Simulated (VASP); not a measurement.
# Si: single point with PBE

Si, a slab with vacuum:

```
Si
1.0
     3.87500    0.00000    0.00000
    -1.93750    3.35585    0.00000
     0.00000    0.00000   28.00000
Si
2
Direct
  0.33333 0.66667 0.51530
  0.66667 0.33333 0.48470
```

| Quantity | Value |
| --- | --- |
| Program | VASP 6.6.1 |
| Task | single point |
| Functional | PBE |
| Potentials or basis | VASP PAW PBE potentials, release 64 (Si) |
| Cutoff | 520 eV |
| k mesh | 15 × 15 × 1 |
| Occupations | gaussian, width 0.1 eV |
| Spin | no spin polarisation |

The largest force is 1.538 eV/Å and the band gap on the k mesh is zero (filled and empty bands touch).

Forces in eV/Å, atoms in the order of the input:
```
Si   0.000  0.000 -1.538
Si   0.000  0.000  1.538
```

Levels at points of the mesh, in eV from the Fermi level:
```
           k point  band 2  band 3  band 4  band 5  band 6  band 7
(0.00, 0.00, 0.00)   -3.30   -0.04   -0.04    1.75    2.69    3.78
```

Run time: 86 s on 1 thread of AMD EPYC 9R45 96-Core Processor (Zen 5) (shared host), peak memory 0.44 GiB.
